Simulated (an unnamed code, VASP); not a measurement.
## One calculation of TiB, two programs

File INCAR:

```
SYSTEM = TiB
PREC = Accurate ; ENCUT = 520
EDIFF = 1E-6 ; ISMEAR = 0
SIGMA = 0.15 ; LREAL = .False.
LASPH = .True. ; NELM = 80
ALGO = Normal ; ISIF = 2
LWAVE = .False. ; LCHARG = .True.
LELF = .True. ; LVHAR = .True.
NBANDS = 14
```

KPOINTS

```
regular mesh
0
Gamma
  20 20 20
  0 0 0
```

File POSCAR:

```
TiB
1.0
    0.0000000000      2.1010000000      2.1325150000
    2.1010000000      0.0000000000      2.1325150000
    2.1010000000      2.1010000000      0.0000000000
Ti B
1 1
Direct
    0.7500000000      0.7500000000      0.7500000000
    0.0000000000      0.0000000000      0.0000000000
```

Input for the unnamed code:

```yaml
crystal:
  lattice:
    - [0.0, 2.101, 2.132515]
    - [2.101, 0.0, 2.132515]
    - [2.101, 2.101, 0.0]
  atoms:
    - { symbol: Ti, position: [0.75, 0.75, 0.75] }
    - { symbol: B, position: [0.0, 0.0, 0.0] }
basis:
  ecutwfc: 420
kpoints:
  mp_grid: { grid: [20, 20, 20] }
hamiltonian:
  xc: lda
scf:
  occupations: { method: gaussian, width: 0.15 }
output:
  forces: true
  stress: true
  eigenvalues: true
```

Change from the starting cell: strain +0.0150 x Voigt [0, 0, 1, 0, 0, 0], atoms carried along.

Alike in both runs: task single point; functional LDA; k mesh 20 × 20 × 20; occupations gaussian, width 0.15 eV; no spin polarisation.

|  | VASP | unnamed code |
| --- | --- | --- |
| version | VASP 6.6.1 | unnamed code |
| potentials or method | VASP PAW LDA potentials, release 64 (Ti_sv, B) | scalar-relativistic, plane waves, PAW |
| plane-wave cutoff (eV) | 520 | 420 |
| valence electrons in the cell | 15 | 15 |

```csv
,VASP,unnamed code,unnamed code less VASP
gap on the k mesh at the Fermi level (eV),none,none,-
pressure (GPa),99.5,99.2,-0.34
"traceless stress, the component that is largest in VASP (GPa)",1.93,1.94,+0.008
```

LDA's correlation is that of Perdew and Zunger in VASP and of Perdew and Wang (1992) in the unnamed code. A gap of «none» marks a metal or a gap that the smearing closes. Both programs put the cell under a high pressure, so it lies far from rest at this level.

Noted on VASP's run: the cell as given lies far from equilibrium.
